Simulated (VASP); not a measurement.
Runs of VASP 6.6.1 on CsSrF3. The structure is cubic, space group Pm-3m (No. 221). Conventional cell: a = 4.763 Å, b = 4.763 Å, c = 4.763 Å, α = 90.00°, β = 90.00°, γ = 90.00°. Within 4.4 Å of Cs (site symmetry m-3m) lie 12 F at 3.37 Å and 8 Sr at 4.13 Å. Within 3.1 Å of Sr (site symmetry m-3m) lie 6 F at 2.38 Å. Within 3.1 Å of F (site symmetry 4/mmm) lie 2 Sr at 2.38 Å. 

```csv
k mesh,gap on the mesh (eV),pressure (GPa)
2 × 2 × 2,6.20,-0.2
5 × 5 × 5,6.22,-0.6
6 × 6 × 6,6.22,-0.6
3 × 3 × 3,(a),-0.5
4 × 4 × 4,6.22,-0.5
```

Alike in all rows: task single point; level PBEsol; potentials or basis VASP PAW PBE potentials, release 64 (Cs_sv, Sr_sv, F); no spin polarisation; cell as given; cutoff (eV) 600; smearing methfessel-paxton 0.01 eV.

Question: Fill in the values left out.

Answer: (a) 6.21.

Caveats: some runs use coarse meshes; the PAW data sets were made with another functional, which shifts forces and pressure a little; spin-orbit coupling is left out, which moves the levels of the heavy elements.

A k mesh can miss the band edges, and the runs leave out spin-orbit coupling on Cs, Sr.

Time and hardware: 5 timed runs behind this (PBEsol single point; inputs of 5 atoms) took 22 to 56 s of wall time each (median 34 s), on one MPI rank of Intel Xeon (Emerald Rapids) or Intel Xeon 8481C. Launch command: `mpirun -np 1 vasp_std > vasp.out`. The hosts were shared with other jobs, which can slow a run.
